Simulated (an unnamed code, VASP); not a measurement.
Ga2O3: VASP beside the unnamed code

File INCAR:

```
SYSTEM = Ga2O3
PREC = Accurate ; ENCUT = 520
EDIFF = 1E-8 ; ISMEAR = -1
SIGMA = 0.02 ; LREAL = .False.
LASPH = .True. ; NELM = 60
ALGO = Normal ; ISIF = 2
LWAVE = .False. ; LCHARG = .False.
GGA = PE ; LEFG = .True.
NBANDS = 55 ; KPAR = 4
```

KPOINTS

```
regular mesh
0
Gamma
  10 10 6
  0 0 0
```

File POSCAR:

```
Ga2O3
1.0
    6.1070000000     -1.5185500000      0.0000000000
    6.1070000000      1.5185500000      0.0000000000
   -1.3859888959      0.0000000000      5.6300087380
Ga O
4 6
Direct
    0.0905000000      0.0905000000      0.7946000000
    0.9095000000      0.9095000000      0.2054000000
    0.6586600000      0.6586600000      0.3140200000
    0.3413400000      0.3413400000      0.6859800000
    0.1645000000      0.1645000000      0.1098000000
    0.8355000000      0.8355000000      0.8902000000
    0.1733000000      0.1733000000      0.5632000000
    0.8267000000      0.8267000000      0.4368000000
    0.4959000000      0.4959000000      0.2566000000
    0.5041000000      0.5041000000      0.7434000000
```

Input for the unnamed code:

```yaml
crystal:
  lattice:
    - [6.107, -1.51855, 0.0]
    - [6.107, 1.51855, 0.0]
    - [-1.3859888959, 0.0, 5.630008738]
  atoms:
    - { symbol: Ga, position: [0.0905, 0.0905, 0.7946] }
    - { symbol: Ga, position: [0.9095, 0.9095, 0.2054] }
    - { symbol: Ga, position: [0.65866, 0.65866, 0.31402] }
    - { symbol: Ga, position: [0.34134, 0.34134, 0.68598] }
    - { symbol: O, position: [0.1645, 0.1645, 0.1098] }
    - { symbol: O, position: [0.8355, 0.8355, 0.8902] }
    - { symbol: O, position: [0.1733, 0.1733, 0.5632] }
    - { symbol: O, position: [0.8267, 0.8267, 0.4368] }
    - { symbol: O, position: [0.4959, 0.4959, 0.2566] }
    - { symbol: O, position: [0.5041, 0.5041, 0.7434] }
kpoints:
  mp_grid: { grid: [10, 10, 6] }
scf:
  occupations: { method: fermi_dirac, width: 0.02 }
hamiltonian:
  xc: pbe
  pseudopotentials: { kind: paw }
output:
  forces: true
  stress: true
  populations: true
  efg:
    quadrupole_moments_barn: { Ga: 0.107, O: -0.02558 }
    contact_densities: true
  write_density: true
  write_potential: true
  elf: true
  volumetric_format: npy
```

Alike in both runs: task electric field gradients; functional PBE; k mesh 10 × 10 × 6; occupations fermi-dirac, width 0.02 eV; no spin polarisation.

|  | VASP | unnamed code |
| --- | --- | --- |
| version | VASP 6.6.1 | unnamed code |
| potentials or method | VASP PAW PBE potentials, release 64 (Ga_d, O) | plane-wave PAW, scalar-relativistic |
| plane-wave cutoff (eV) | 520 | 420 |
| valence electrons in the cell | 88 | 88 |

VASP gave:

```
gap on the k mesh at the Fermi level (eV)                     : 2.42
pressure (GPa)                                                : 10.2
traceless stress, the component that is largest in VASP (GPa) : 0.77
rms of the force components (eV/Å)                            : 0.087
size of Vzz on the site where it differs most (V/Å²)          : 35.3
```

Task: What did the unnamed code give for the same quantities?

Result: gap on the k mesh at the Fermi level (eV): 2.43; pressure (GPa): 9.6; traceless stress, the component that is largest in VASP (GPa): 0.67; rms of the force components (eV/Å): 0.082; size of Vzz on the site where it differs most (V/Å²): 38.1.

Atom by atom the forces differ by 0.010 eV/Å (rms over components).

Time and hardware:

|  | VASP | unnamed code |
| --- | --- | --- |
| wall time | not given | 10 s |
| run on | 4 cores (one MPI rank each) | 4 threads |
| processor | Intel Xeon 6975P-C (Granite Rapids) | AMD EPYC 9R14 (Zen 4) |
| launch command | `mpirun -np 4 vasp_std > vasp.out` | `dft run input.yaml --threads 4 --pin off --max-ram 8192MiB --backend cpu --events-out ev --progress --plain --runs-dir out` |

Each run was timed once on a host shared with other jobs, which can slow it. A time includes anything else that the run computed. The unnamed code was a development build.
